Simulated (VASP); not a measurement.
# CoO (I4/mmm) in VASP: single point with PBE

Aim: the single point of CoO with PBE.

Program: VASP 6.6.1. These are calculated values, not measurements. Logs are shortened: lines on timing, memory, paths and dates and some standing lists are left out, and cuts for length are marked.

### 1 The cell of the first run

Symmetry: I4/mmm, No. 139, tetragonal system. Conventional cell: a = 3.016 Å, b = 3.016 Å, c = 4.214 Å, α = 90.00°, β = 90.00°, γ = 90.00°. Within 2.8 Å of Co (site symmetry 4/mmm) lie 6 O at 2.11 to 2.13 Å. O (site symmetry 4/mmm) has 6 Co at 2.11 to 2.13 Å within 2.8 Å.

### 2 Single point, PBE, collinear spin, ferromagnetic start

INCAR reads:

```
SYSTEM = CoO
PREC = Accurate ; ENCUT = 520
EDIFF = 1E-7 ; ISMEAR = 0
SIGMA = 0.1 ; LREAL = .FALSE.
LASPH = .TRUE. ; NELM = 150
ALGO = Normal ; ISIF = 2
LWAVE = .FALSE. ; LCHARG = .FALSE.
ISPIN = 2 ; MAGMOM = 2.73 0.35
LORBIT = 11 ; LMAXMIX = 4
GGA = PE ; NBANDS = 18
```

KPOINTS reads:

```
regular mesh
0
G
  20 20 20
  0 0 0
```

POSCAR reads:

```
CoO
1.0
   -1.5080001529      1.5080001529      2.1072499549
    1.5080001529     -1.5080001529      2.1072499549
    1.5080001529      1.5080001529     -2.1072499549
Co O
1 1
Direct
    0.0000000000      0.0000000000      0.0000000000
    0.5000000000      0.5000000000      0.0000000000
```

Potentials or basis: VASP PAW PBE potentials, release 64 (Co, O).

Launch:

```
cat potpaw_PBE.64/Co/POTCAR potpaw_PBE.64/O/POTCAR > POTCAR
mpirun -np 1 vasp_std > vasp.out
```

OUTCAR:

```text
SYSTEM = CoO
   PREC = Accurate
   ENCUT = 520
   EDIFF = 1E-7
   ISMEAR = 0
   LREAL = .FALSE.
   LASPH = .TRUE.
   NELM = 150
   ISIF = 2
   ISPIN = 2
   LORBIT = 11
   GGA = PE

 ion  position               nearest neighbor table
   1  0.000  0.000  0.000-   2 2.11   2 2.11   2 2.13   2 2.13   2 2.13   2 2.13
   2  0.500  0.500  0.000-   1 2.11   1 2.11   1 2.13   1 2.13   1 2.13   1 2.13

  LATTYP: Found a body centered tetragonal cell.
 ALAT       =     3.0160003058
 C/A-ratio  =     1.3973804650

  Lattice vectors:

 A1 = (  -1.5080001529,   1.5080001529,   2.1072499549)
 A2 = (   1.5080001529,  -1.5080001529,   2.1072499549)
 A3 = (   1.5080001529,   1.5080001529,  -2.1072499549)

Analysis of symmetry for initial positions (statically):
=====================================================================
 Subroutine PRICEL returns:
 Original cell was already a primitive cell.

 Routine SETGRP: Setting up the symmetry group for a
 body centered tetragonal supercell.

 Subroutine GETGRP returns: Found 16 space group operations
 (whereof 16 operations were pure point group operations)
 out of a pool of 16 trial point group operations.

The static configuration has the point symmetry D_4h.

Analysis of symmetry for dynamics (positions and initial velocities):
=====================================================================
 Subroutine PRICEL returns:
 Original cell was already a primitive cell.

 Routine SETGRP: Setting up the symmetry group for a
 body centered tetragonal supercell.

 Subroutine GETGRP returns: Found 16 space group operations
 (whereof 16 operations were pure point group operations)
 out of a pool of 16 trial point group operations.

The dynamic configuration has the point symmetry D_4h.

Analysis of structural, dynamic, and magnetic symmetry:
=====================================================================
 Subroutine PRICEL returns:
 Original cell was already a primitive cell.

 Routine SETGRP: Setting up the symmetry group for a
 body centered tetragonal supercell.

 Subroutine GETGRP returns: Found 16 space group operations
 (whereof 16 operations were pure point group operations)
 out of a pool of 16 trial point group operations.

The overall configuration has the point symmetry D_4h.

 Subroutine INISYM returns: Found 16 space group operations
 (whereof 16 operations are pure point group operations),
 and found     1 'primitive' translations

----------------------------------------------------------------------------------------

                                     Primitive cell

  volume of cell :      19.1681

  direct lattice vectors                    reciprocal lattice vectors
    -1.508000153  1.508000153  2.107249955     0.000000000  0.331564953  0.237276076
     1.508000153 -1.508000153  2.107249955     0.331564953  0.000000000  0.237276076
     1.508000153  1.508000153 -2.107249955     0.331564953  0.331564953  0.000000000

  length of vectors
     2.998104617  2.998104617  2.998104617     0.407719578  0.407719578  0.468903654

  position of ions in fractional coordinates (direct lattice)
     0.000000000  0.000000000  0.000000000
     0.500000000  0.500000000  0.000000000

  ion indices of the primitive-cell ions
   primitive index   ion index
                 1           1
                 2           2

----------------------------------------------------------------------------------------

 KPOINTS: regular mesh

Automatic generation of k-mesh.
 Grid dimensions read from file:
 generate k-points for:   20   20   20

 Generating k-lattice:

  Cartesian coordinates                     Fractional coordinates (reciprocal lattice)
     0.000000000  0.016578248  0.011863804     0.050000000  0.000000000 -0.000000000
     0.016578248  0.000000000  0.011863804     0.000000000  0.050000000 -0.000000000
     0.016578248  0.016578248  0.000000000     0.000000000  0.000000000  0.050000000

  Length of vectors
     0.020385979  0.020385979  0.023445183

  Shift w.r.t. Gamma in fractional coordinates (k-lattice)
     0.000000000  0.000000000  0.000000000

 Subroutine IBZKPT returns following result:
 ===========================================

 Found    641 irreducible k-points:

 Following reciprocal coordinates:
            Coordinates               Weight
  0.000000  0.000000  0.000000      1.000000
  0.050000  0.000000  0.000000      8.000000
  0.100000 -0.000000  0.000000      8.000000
  0.150000 -0.000000  0.000000      8.000000
  0.200000 -0.000000  0.000000      8.000000
  0.250000  0.000000  0.000000      8.000000
[... 16 lines left out ...]
 -0.400000  0.050000  0.000000     16.000000
 -0.350000  0.050000  0.000000     16.000000
 [... further k-points ...]
   k-points           NKPTS =    641   k-points in BZ     NKDIM =    641   number of bands    NBANDS=     18
   number of dos      NEDOS =    301   number of ions     NIONS =      2
   total plane-waves  NPLWV =  13824
   dimension x,y,z NGX =    24 NGY =   24 NGZ =   24
   dimension x,y,z NGXF=    48 NGYF=   48 NGZF=   48
   ions per type =               1   1
   NGX,Y,Z   is equivalent  to a cutoff of  13.31, 13.31, 13.31 a.u.
   NGXF,Y,Z  is equivalent  to a cutoff of  26.62, 26.62, 26.62 a.u.
 SYSTEM =  CoO
   PREC   = accura    normal or accurate (medium, high low for compatibility)
   ISTART =      0    job   : 0-new  1-cont  2-samecut
   ICHARG =      2    charge: 1-file 2-atom 10-const
   ISPIN  =      2    spin polarized calculation?
   LNONCOLLINEAR =      F non collinear calculations
   LSORBIT =      F    spin-orbit coupling
   LASPH  =      T    aspherical Exc in radial PAW
   ENCUT  =  520.0 eV  38.22 Ry    6.18 a.u.   5.57  5.57  5.57*2*pi/ulx,y,z
   NELM   =    150;   NELMIN=  2; NELMDL= -5     # of ELM steps
   EDIFF  = 0.1E-06   stopping-criterion for ELM
   LREAL  =      F    real-space projection
   EDIFFG = 0.1E-05   stopping-criterion for IOM
   NSW    =      0    number of steps for IOM
   IBRION =     -1    ionic relax: 0-MD 1-quasi-New 2-CG
   NFREE  =      0    steps in history (QN), initial steepest desc. (CG)
   ISIF   =      2    stress and relaxation
   ISYM   =      2    0-nonsym 1-usesym 2-fastsym
   POTIM  = 0.5000    time-step for ionic-motion
   TEBEG  =    0.0;   TEEND  =   0.0 temperature during run
   PSTRESS=    0.0 pullay stress
   NELECT =      15.0000    total number of electrons
   NUPDOWN=      -1.0000    fix difference up-down
   EMIN   =  10.00;   EMAX   =-10.00  energy-range for DOS
   EFERMI =   0.00;   METHOD = LEGACY
   ISMEAR =     0;   SIGMA  =   0.10  broadening in eV -4-tet -1-fermi 0-gaus
   EFERMI_NEDOS =   21; number of points for ismear=-14 and -15
   IALGO  =     38    algorithm
   IMIX   =      4    mixing-type and parameters
     AMIX     =   0.40;   BMIX     =  1.00
     AMIX_MAG =   1.60;   BMIX_MAG =  1.00
  volume/ion in A,a.u.               =       9.58        64.68
  Fermi-wavevector in a.u.,A,eV,Ry     =   1.508617  2.850873 30.965840  2.275925
  Thomas-Fermi vector in A             =   2.619048
   LORBIT       =     11    0 simple, 1 ext, 2 COOP (PROOUT), +10 PAW based schemes
   GGA     = PE    functional components
   LHFCALC =     F    Hartree Fock is set to
   AEXX    =    0.0000 exact exchange contribution
   IVDW    =     0    specifies the selected vdW correction
   LEPSILON=     F    determine dielectric tensor
   LRPA    =     F    only Hartree local field effects (RPA)
 spin polarized calculation
 Gauss-broadening in eV      SIGMA  =   0.10
  energy-cutoff  :      520.00
  volume of cell :       19.17
 maximum number of plane-waves:       533
   NGX = 11   NGY = 11   NGZ = 11

 number of electron      15.0000006 magnetization       2.8859211

 Free energy of the ion-electron system (eV)
  ---------------------------------------------------
  ext. energy  EPLUGINS =         0.00000000
  ---------------------------------------------------
  free energy    TOTEN  =       -13.05641301 eV

  energy without entropy =      -13.03459922  energy(sigma->0) =      -13.04550611

 E-fermi :   8.0191     XC(G=0): -12.4547

 val. band max:        8.0180099891   @ k =  -0.4000   0.1000   0.0000
 cond. band min:       8.0192591896   @ k =  -0.4000  -0.4500   0.0500
 fundamental gap:      0.0012492004
 Fermi energy:         8.0190545532

 spin component 1

 k-point     1 :       0.0000    0.0000    0.0000
  band No.  band energies     occupation
      1     -12.2437      1.00000
      2       4.7544      1.00000
      3       4.7654      1.00000
      4       4.8447      1.00000
      5       4.8837      1.00000
      6       4.8837      1.00000
[... 10 lines left out ...]
     17      29.9218      0.00000
     18      32.8287      0.00000

 k-point     2 :       0.0500    0.0000    0.0000
  band No.  band energies     occupation
      1     -12.2172      1.00000
      2       4.3405      1.00000
      3       4.3640      1.00000
      4       4.4770      1.00000
      5       4.9082      1.00000
      6       4.9797      1.00000
[... 10 lines left out ...]
     17      30.0458      0.00000
     18      33.3064      0.00000

 k-point     3 :       0.1000   -0.0000    0.0000
  band No.  band energies     occupation
      1     -12.1396      1.00000
      2       3.8735      1.00000
      3       3.9010      1.00000
      4       3.9219      1.00000
      5       4.9595      1.00000
      6       5.0323      1.00000
[... 412 lines left out ...]
 k-point    23 :      -0.4000    0.0500    0.0000
  band No.  band energies     occupation
      1     -11.1694      1.00000
      2       0.3329      1.00000
      3       2.1216      1.00000
      4       2.2207      1.00000
      5       5.5050      1.00000
      6       5.6245      1.00000
[... 10 lines left out ...]
     17      34.4381      0.00000
     18      36.6771      0.00000

 k-point    24 :      -0.3500    0.0500    0.0000
  band No.  band energies     occupation
      1     -11.3351      1.00000
      2       0.7720      1.00000
      3       2.2923      1.00000
      4       2.4240      1.00000
      5       5.3955      1.00000
      6       5.5356      1.00000
[... 10 lines left out ...]
     17      35.1249      0.00000
     18      37.3925      0.00000

 [... further k-points ...]

 spin component 2

 k-point     1 :       0.0000    0.0000    0.0000
  band No.  band energies     occupation
      1     -11.7494      1.00000
      2       5.3827      1.00000
      3       5.4424      1.00000
      4       5.4424      1.00000
      5       6.8915      1.00000
      6       6.8916      1.00000
[... 10 lines left out ...]
     17      30.8870      0.00000
     18      33.6564      0.00000

 k-point     2 :       0.0500    0.0000    0.0000
  band No.  band energies     occupation
      1     -11.7223      1.00000
      2       5.1668      1.00000
      3       5.3073      1.00000
      4       5.3413      1.00000
      5       6.9303      1.00000
      6       6.9420      1.00000
[... 10 lines left out ...]
     17      30.9580      0.00000
     18      34.1530      0.00000

 k-point     3 :       0.1000   -0.0000    0.0000
  band No.  band energies     occupation
      1     -11.6427      1.00000
      2       4.5830      1.00000
      3       5.0526      1.00000
      4       5.0899      1.00000
      5       7.0232      1.00000
      6       7.0321      1.00000
[... 412 lines left out ...]
 k-point    23 :      -0.4000    0.0500    0.0000
  band No.  band energies     occupation
      1     -10.6425      1.00000
      2       0.8992      1.00000
      3       3.4672      1.00000
      4       3.5503      1.00000
      5       7.6713      1.00000
      6       7.8193      0.99763
[... 10 lines left out ...]
     17      34.8078      0.00000
     18      37.1666      0.00000

 k-point    24 :      -0.3500    0.0500    0.0000
  band No.  band energies     occupation
      1     -10.8138      1.00000
      2       1.3598      1.00000
      3       3.6390      1.00000
      4       3.7388      1.00000
      5       7.5223      1.00000
      6       7.7282      0.99998
[... 10 lines left out ...]
     17      35.5139      0.00000
     18      37.9602      0.00000

 [... further k-points ...]

------------------------ aborting loop because EDIFF is reached ----------------------------------------

  FORCE on cell =-STRESS in cart. coord.  units (eV):
  Direction    XX          YY          ZZ          XY          YZ          ZX
  --------------------------------------------------------------------------------------
  -------------------------------------------------------------------------------------
  Total       -0.0805244     -0.0805244     -0.0759789      0.0000000     -0.0000000      0.0000000
  in kB       -6.7306858     -6.7306858     -6.3507453      0.0000000     -0.0000000      0.0000000
  external PRESSURE =      -6.6040390 kB  Pullay stress =       0.0000000 kB

 VOLUME and BASIS-vectors are now :
 -----------------------------------------------------------------------------
  energy-cutoff  :      520.00
  volume of cell :       19.17
      direct lattice vectors                 reciprocal lattice vectors
    -1.508000153  1.508000153  2.107249955     0.000000000  0.331564953  0.237276076
     1.508000153 -1.508000153  2.107249955     0.331564953  0.000000000  0.237276076
     1.508000153  1.508000153 -2.107249955     0.331564953  0.331564953  0.000000000

 POSITION                                       TOTAL-FORCE (eV/Angst)
 -----------------------------------------------------------------------------------
      0.00000      0.00000      0.00000         0.000000     -0.000000      0.000000
      0.00000      0.00000      2.10725        -0.000000      0.000000     -0.000000
 -----------------------------------------------------------------------------------
    total drift:                               -0.000000      0.000000     -0.000000

  FREE ENERGIE OF THE ION-ELECTRON SYSTEM (eV)
  ---------------------------------------------------
  free  energy   TOTEN  =       -13.0564130082 eV

  energy  without entropy=      -13.0345992185  energy(sigma->0) =      -13.04550611

 total charge

# of ion       s       p       d       tot
------------------------------------------
    1        0.296   0.361   7.150   7.808
    2        1.556   3.427   0.000   4.983
--------------------------------------------------
tot          1.852   3.788   7.150  12.791

 magnetization (x)

# of ion       s       p       d       tot
------------------------------------------
    1        0.021   0.018   2.504   2.543
    2        0.029   0.265   0.000   0.293
--------------------------------------------------
tot          0.049   0.282   2.504   2.836
```

Wall time 30 min (1 thread of Intel Xeon 8259CL, shared host); peak memory 0.4 GiB.

Results:

- Free energy: -13.0564 eV
- Pressure: -0.7 GPa
- Net moment: 2.89 μB per cell
- Site moments: Co +2.54; O +0.29 μB
- Valence electrons inside the program's atomic spheres: Co 7.81; O 4.98

Levels at points of the mesh, in eV from the Fermi level:
Spin up:
| k point | band 6 | band 7 | band 8 | band 9 | band 10 | band 11 | band 12 | band 13 |
| --- | --- | --- | --- | --- | --- | --- | --- | --- |
| (0.00, 0.00, 0.00) | -3.14 | -3.11 | -3.11 | -2.98 | 1.05 | 16.89 | 18.19 | 18.19 |
| (0.50, 0.00, 0.00) | -2.32 | -1.78 | 0.09 | 0.17 | 5.10 | 9.42 | 13.37 | 13.64 |
| (0.50, 0.50, 0.00) | -2.92 | -2.39 | -2.07 | -2.00 | 5.93 | 9.83 | 11.77 | 15.80 |
| (0.50, 0.50, 0.50) | -2.88 | -2.39 | -2.08 | -2.08 | 5.94 | 9.98 | 11.65 | 15.75 |
Spin down:
```csv
k point,band 2,band 3,band 4,band 5,band 6,band 7,band 8,band 9,band 10,band 11
"(0.00, 0.00, 0.00)",-2.64,-2.58,-2.58,-1.13,-1.13,-1.09,0.03,0.08,1.59,16.80
"(0.50, 0.00, 0.00)",-7.64,-4.70,-4.66,-0.15,-0.11,0.18,2.70,2.74,5.37,10.20
"(0.50, 0.50, 0.00)",-6.45,-3.90,-3.79,-2.25,0.10,0.14,0.51,1.01,6.78,10.29
"(0.50, 0.50, 0.50)",-6.43,-3.88,-3.88,-2.26,0.13,0.13,0.58,0.98,6.78,10.42
```

Caveat: a cell with one magnetic atom can't hold antiferromagnetic order, which such compounds often take; semilocal functionals often make such compounds metallic where correlation or magnetic order opens a gap, which also shifts bond lengths.
